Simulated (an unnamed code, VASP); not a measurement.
## One calculation of C, two programs

```
C
1.0
     1.14309   -2.03352    0.00000
     1.14309    2.03352    0.00000
     0.00000    0.00000    8.28911
C
4
Direct
  0.08333 0.91667 0.75030
  0.58333 0.41667 0.24970
  0.91667 0.08333 0.24970
  0.41667 0.58333 0.75030
```

Change from the starting cell: volume 9.634 Å^3 an atom, stretch along a over the lengths across it, relative to the relaxed cell 0.9736.

Alike in both runs: task single point; functional PBE; k mesh 21 × 21 × 6; occupations gaussian, width 0.15 eV; no spin polarisation.

|  | VASP | unnamed code |
| --- | --- | --- |
| version | VASP 6.6.1 | unnamed code |
| potentials or method | VASP PAW PBE potentials, release 64 (C) | scalar-relativistic, plane waves, PAW |
| plane-wave cutoff (eV) | 520 | 520 |
| valence electrons in the cell | 16 | 16 |

|  | VASP | unnamed code | unnamed code less VASP |
| --- | --- | --- | --- |
| gap on the k mesh at the Fermi level (eV) | 0.21 | 0.21 | -0.001 |
| least direct gap on the mesh (eV) | 0.21 | 0.21 | -0.001 |
| rms of the force components (eV/Å) | 0.434 | 0.432 | -0.0022 |

Atom by atom the forces differ by 0.002 eV/Å (rms over components).

Run times:

- unnamed code: 10 s of wall time on 2 threads of an Arm Neoverse V1, started by `dft run input.yaml --threads 2 --pin off --max-ram 4096MiB --backend cpu --events-out ev --progress --plain --runs-dir out`.

Each time is that of a single run on a shared host, so it is rough. A run may also have computed things that aren't shown. The unnamed code was a development build. These times show the scale of the cost.
